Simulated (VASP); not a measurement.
# Co (Pm-3m) in VASP: single point with LDA

Aim: the single point of Co with LDA.

Program: VASP 6.6.1. These are calculated values, not measurements. Logs are shortened: lines on timing, memory, paths and dates and some standing lists are left out, and cuts for length are marked.

### Step 1. The cell of the first run

Symmetry: Pm-3m, No. 221, cubic system. The conventional cell has a = 2.224 Å, b = 2.224 Å, c = 2.224 Å, α = 90.00°, β = 90.00°, γ = 90.00°. Within 2.9 Å of Co (site symmetry m-3m) lie 6 Co at 2.22 Å.

### Step 2. Single point, LDA

The input, INCAR:

```
PREC = Accurate ; ENCUT = 520
EDIFF = 1E-7 ; ISMEAR = -1
SIGMA = 0.13605693000000002 ; LREAL = F
LASPH = T ; NELM = 80
ALGO = Normal ; ISIF = 2
LWAVE = F ; LCHARG = T
LELF = T ; LVHAR = T
NBANDS = 10
```

The input, KPOINTS:

```
Automatic mesh
0
Gamma
  15 15 15
```

The input, POSCAR:

```
Co
1.0
    2.2235756570      0.0000000000      0.0000000000
    0.0000000000      2.2235756570      0.0000000000
    0.0000000000      0.0000000000      2.2235756570
Co
1
Direct
    0.0000000000      0.0000000000      0.0000000000
```

Potentials or basis: VASP PAW LDA potentials, release 64 (Co).

On the command line:

```bash
> cat potpaw_LDA.64/Co/POTCAR > POTCAR
> mpirun -np 1 vasp_std > vasp.out
```

OUTCAR:

```text
PREC = Accurate
   ENCUT = 520
   EDIFF = 1E-7
   ISMEAR = -1
   LREAL = F
   LASPH = T
   NELM = 80
   ISIF = 2

 ion  position               nearest neighbor table
   1  0.000  0.000  0.000-

  LATTYP: Found a simple cubic cell.
 ALAT       =     2.2235756570

  Lattice vectors:

 A1 = (   2.2235756570,   0.0000000000,   0.0000000000)
 A2 = (   0.0000000000,   2.2235756570,   0.0000000000)
 A3 = (   0.0000000000,   0.0000000000,   2.2235756570)

Analysis of symmetry for initial positions (statically):
=====================================================================
 Subroutine PRICEL returns:
 Original cell was already a primitive cell.

 Routine SETGRP: Setting up the symmetry group for a
 simple cubic supercell.

 Subroutine GETGRP returns: Found 48 space group operations
 (whereof 48 operations were pure point group operations)
 out of a pool of 48 trial point group operations.

The static configuration has the point symmetry O_h .

Analysis of symmetry for dynamics (positions and initial velocities):
=====================================================================
 Subroutine PRICEL returns:
 Original cell was already a primitive cell.

 Routine SETGRP: Setting up the symmetry group for a
 simple cubic supercell.

 Subroutine GETGRP returns: Found 48 space group operations
 (whereof 48 operations were pure point group operations)
 out of a pool of 48 trial point group operations.

The dynamic configuration has the point symmetry O_h .

 Subroutine INISYM returns: Found 48 space group operations
 (whereof 48 operations are pure point group operations),
 and found     1 'primitive' translations

----------------------------------------------------------------------------------------

                                     Primitive cell

  volume of cell :      10.9940

  direct lattice vectors                    reciprocal lattice vectors
     2.223575657  0.000000000  0.000000000     0.449726096  0.000000000  0.000000000
     0.000000000  2.223575657  0.000000000     0.000000000  0.449726096  0.000000000
     0.000000000  0.000000000  2.223575657     0.000000000  0.000000000  0.449726096

  length of vectors
     2.223575657  2.223575657  2.223575657     0.449726096  0.449726096  0.449726096

  position of ions in fractional coordinates (direct lattice)
     0.000000000  0.000000000  0.000000000

  ion indices of the primitive-cell ions
   primitive index   ion index
                 1           1

[... 73 lines left out ...]
   EDIFFG = 0.1E-05   stopping-criterion for IOM
   NSW    =      0    number of steps for IOM
   IBRION =     -1    ionic relax: 0-MD 1-quasi-New 2-CG
   NFREE  =      0    steps in history (QN), initial steepest desc. (CG)
   ISIF   =      2    stress and relaxation
   ISYM   =      2    0-nonsym 1-usesym 2-fastsym
   POTIM  = 0.5000    time-step for ionic-motion
   TEBEG  =    0.0;   TEEND  =   0.0 temperature during run
   PSTRESS=    0.0 pullay stress
   NELECT =       9.0000    total number of electrons
   NUPDOWN=      -1.0000    fix difference up-down
   EMIN   =  10.00;   EMAX   =-10.00  energy-range for DOS
   EFERMI =   0.00;   METHOD = LEGACY
   ISMEAR =    -1;   SIGMA  =   0.14  broadening in eV -4-tet -1-fermi 0-gaus
   EFERMI_NEDOS =   21; number of points for ismear=-14 and -15
   IALGO  =     38    algorithm
   IMIX   =      4    mixing-type and parameters
     AMIX     =   0.40;   BMIX     =  1.00
     AMIX_MAG =   1.60;   BMIX_MAG =  1.00
  volume/ion in A,a.u.               =      10.99        74.19
  Fermi-wavevector in a.u.,A,eV,Ry     =   1.531453  2.894027 31.910413  2.345349
  Thomas-Fermi vector in A             =   2.638796
   LORBIT       =      0    0 simple, 1 ext, 2 COOP (PROOUT), +10 PAW based schemes
   GGA     = CA    functional components
   LHFCALC =     F    Hartree Fock is set to
   AEXX    =    0.0000 exact exchange contribution
   IVDW    =     0    specifies the selected vdW correction
   LEPSILON=     F    determine dielectric tensor
   LRPA    =     F    only Hartree local field effects (RPA)
 non-spin polarized calculation
  energy-cutoff  :      520.00
  volume of cell :       10.99
 maximum number of plane-waves:       308
 NGX is ok and might be reduce to    18
   NGX =  9   NGY =  9   NGZ =  9

 number of electron       8.9999995 magnetization

 Free energy of the ion-electron system (eV)
  ---------------------------------------------------
  ext. energy  EPLUGINS =         0.00000000
  ---------------------------------------------------
  free energy    TOTEN  =        -7.23598192 eV

  energy without entropy =       -7.08415208  energy(sigma->0) =       -7.16006700

 E-fermi :   9.8263     XC(G=0): -13.5562

 val. band max:        9.8219524029   @ k =   0.2000   0.0667   0.0000
 cond. band min:       9.8281903696   @ k =   0.1333   0.1333   0.0667
 fundamental gap:      0.0062379668
 Fermi energy:         9.8263254626

 k-point     1 :       0.0000    0.0000    0.0000
  band No.  band energies     occupation
      1       1.1341      2.00000
      2       5.7795      2.00000
      3       5.7795      2.00000
      4      10.3723      0.03552
      5      10.3723      0.03552
      6      10.3723      0.03552
      7      31.0378      0.00000
      8      31.0378      0.00000
      9      31.0378      0.00000
     10      35.4384      0.00000
[... 287 lines left out ...]
 k-point    24 :       0.3333    0.2000    0.0000
  band No.  band energies     occupation
      1       5.0209      2.00000
      2       6.6061      2.00000
      3       7.6273      2.00000
      4       9.3048      1.95764
      5       9.5691      1.73772
      6       9.9753      0.50142
      7      19.2786      0.00000
      8      27.1495      0.00000
      9      36.1226      0.00000
     10      37.2400      0.00000

 [... further k-points ...]
[... 5 lines left out ...]
  --------------------------------------------------------------------------------------
  -------------------------------------------------------------------------------------
  Total        0.0055614      0.0055614      0.0055614      0.0000000      0.0000000      0.0000000
  in kB        0.8104770      0.8104770      0.8104770      0.0000000      0.0000000      0.0000000
  external PRESSURE =       0.8104770 kB  Pullay stress =       0.0000000 kB

 VOLUME and BASIS-vectors are now :
 -----------------------------------------------------------------------------
  energy-cutoff  :      520.00
  volume of cell :       10.99
      direct lattice vectors                 reciprocal lattice vectors
     2.223575657  0.000000000  0.000000000     0.449726096  0.000000000  0.000000000
     0.000000000  2.223575657  0.000000000     0.000000000  0.449726096  0.000000000
     0.000000000  0.000000000  2.223575657     0.000000000  0.000000000  0.449726096

 POSITION                                       TOTAL-FORCE (eV/Angst)
 -----------------------------------------------------------------------------------
      0.00000      0.00000      0.00000         0.000000      0.000000      0.000000
 -----------------------------------------------------------------------------------
    total drift:                                0.000000      0.000000      0.000000

  FREE ENERGIE OF THE ION-ELECTRON SYSTEM (eV)
  ---------------------------------------------------
  free  energy   TOTEN  =        -7.2359819170 eV

  energy  without entropy=       -7.0841520788  energy(sigma->0) =       -7.16006700
```

OSZICAR:

```text
N       E                     dE             d eps       ncg     rms          rms(c)
DAV:   1     0.224232131999E+02    0.22423E+02   -0.41123E+03  2418   0.107E+03
DAV:   2    -0.744623738083E+01   -0.29869E+02   -0.28754E+02  2464   0.154E+02
DAV:   3    -0.813106909479E+01   -0.68483E+00   -0.67883E+00  2730   0.290E+01
DAV:   4    -0.814059645978E+01   -0.95274E-02   -0.95240E-02  2902   0.306E+00
DAV:   5    -0.814084850069E+01   -0.25204E-03   -0.25203E-03  2914   0.437E-01    0.937E+00
DAV:   6    -0.743430962868E+01    0.70654E+00   -0.10543E+01  2648   0.489E+01    0.358E+00
DAV:   7    -0.725312051075E+01    0.18119E+00   -0.13557E+00  2644   0.173E+01    0.155E+00
DAV:   8    -0.723769306754E+01    0.15427E-01   -0.16203E-02  3582   0.111E+00    0.451E-01
DAV:   9    -0.723597215675E+01    0.17209E-02   -0.15551E-03  3568   0.271E-01    0.463E-02
DAV:  10    -0.723598555899E+01   -0.13402E-04   -0.22200E-05  3366   0.373E-02    0.315E-02
DAV:  11    -0.723598192972E+01    0.36293E-05   -0.33999E-06  3204   0.133E-02    0.979E-04
DAV:  12    -0.723598191704E+01    0.12679E-07   -0.21829E-08  1562   0.143E-03
   1 F= -.72359819E+01 E0= -.71600670E+01  d E =-.151830E+00
```

stdout:

```text
POSCAR found type information on POSCAR Co
 POSCAR found :  1 types and       1 ions
 scaLAPACK will be used
 LDA part: xc-table for (Slater(with rela. corr.)+CA(PZ))
 , standard interpolation
 POSCAR, INCAR and KPOINTS ok, starting setup
 FFT: planning ... GRIDC
 FFT: planning ... GRID_SOFT
 FFT: planning ... GRID
 WAVECAR not read
 entering main loop
```

Wall time 17 s (1 thread of Intel Xeon 8259CL, shared host); peak memory 0.12 GiB.

What came out:

```yaml
Free_energy: -7.2360 eV
Pressure: 0.1 GPa
```

Caveat: the run has no spin polarisation. Spin polarisation is off, so any magnetic state and its effect on volume and gap are missing.
